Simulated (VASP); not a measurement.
Input of a VASP 6.6.1 run:

File INCAR:

```
  ALGO = Normal
  EDIFF = 1E-6
  ENCUT = 520
  GGA = PE
  ISIF = 2
  ISMEAR = 0
  LASPH = True
  LCHARG = False
  LREAL = False
  LWAVE = False
  NBANDS = 16
  NELM = 80
  PREC = Accurate
  SIGMA = 0.15
```

File KPOINTS:

```
k-points
0
Gamma
  18 18 16
```

POSCAR

```
WC
1.0
    2.9005014360      0.0000000000      0.0000000000
   -1.4502507180      2.5119079273      0.0062797698
    0.0000000000      0.0070725000      2.8290000000
W C
1 1
Direct
    0.0000000000      0.0000000000      0.0000000000
    0.6666666667      0.3333333333      0.5000000000
```

Potentials or basis: VASP PAW PBE potentials, release 64 (W_sv, C).

Run with:

```sh
$ cat potpaw_PBE.64/W_sv/POTCAR potpaw_PBE.64/C/POTCAR > POTCAR
$ mpirun -np 1 vasp_std > vasp.out
```

(1) Estimate the band gap on the k mesh.

(2) Predict the pressure.

## Answers

(1) zero (bands 9 and 10 overlap by 1.23 eV).

(2) 9.6 GPa.

Caveat: the cell differs from its parent crystal (strain +0.0050 x Voigt [0, 0, 0, 1, 0, 0]); the cell stands under pressure; spin-orbit coupling is left out, which moves the levels of the heavy elements.

Timing: the PBE single point behind this (2 atoms in its input) took 1.7 min (wall time) on one MPI rank of Intel Xeon 6975P-C (Granite Rapids). The host was shared with other jobs.
